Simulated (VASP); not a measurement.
A run of VASP 6.6.1:

The input POSCAR:

```
AlN
1.0
    3.1136062519      0.0000000000      0.0000000000
   -1.5568031260      2.6964621115      0.0000000000
    0.0000000000      0.0000000000      4.9831819781
Al N
2 2
Direct
    0.6666666667      0.3333333333      0.4990053221
    0.3333333333      0.6666666667      0.9990053221
    0.6666666667      0.3333333333      0.8809946779
    0.3333333333      0.6666666667      0.3809946779
```

Contents of INCAR.step1:

```
PREC     = Accurate       # precision mode
ENCUT    = 660            # plane-wave cutoff, eV
ISMEAR   = 0              # smearing method
SIGMA    = 0.02           # smearing width, eV
LREAL    = F              # projectors in reciprocal space
LASPH    = T              # aspherical terms in the spheres
NELM     = 120            # most SCF steps
NBANDS   = 16             # bands
GGA      = PE             # functional
ALGO     = Normal         # electronic algorithm
EDIFF    = 1E-5           # SCF threshold, eV
LWAVE    = T              # write WAVECAR
LCHARG   = F              # write CHGCAR
GGA_COMPAT= F
```

The input INCAR.step2:

```
PREC     = Accurate       # precision mode
ENCUT    = 660            # plane-wave cutoff, eV
EDIFF    = 1E-6           # SCF threshold, eV
ISMEAR   = 0              # smearing method
SIGMA    = 0.02           # smearing width, eV
LREAL    = F              # projectors in reciprocal space
LASPH    = T              # aspherical terms in the spheres
NELM     = 120            # most SCF steps
ALGO     = Normal         # electronic algorithm
ISIF     = 2              # what is computed and relaxed
LWAVE    = F              # write WAVECAR
LCHARG   = F              # write CHGCAR
METAGGA  = R2SCAN         # meta-GGA
LMIXTAU  = T            
NBANDS   = 16             # bands
ISTART   = 1            
GGA_COMPAT= F
```

KPOINTS

```
Automatic mesh
0
Gamma
  9 9 6
```

Potentials or basis: VASP PAW PBE potentials, release 64 (Al, N).

Run with:

```bash
$ cat potpaw_PBE.64/Al/POTCAR potpaw_PBE.64/N/POTCAR > POTCAR
$ cp INCAR.step1 INCAR
$ mpirun -np 1 vasp_std > vasp.out
$ cp INCAR.step2 INCAR
$ mpirun -np 1 vasp_std > vasp.out
```

Hardware: 1 thread of Intel Xeon 8481C (shared host).

Problem. How long does it take, and how much memory?

Solution. Wall time 2.5 min on 1 thread of Intel Xeon 8481C, on a shared host, peak memory 0.2 GiB. Counts: k points 48.
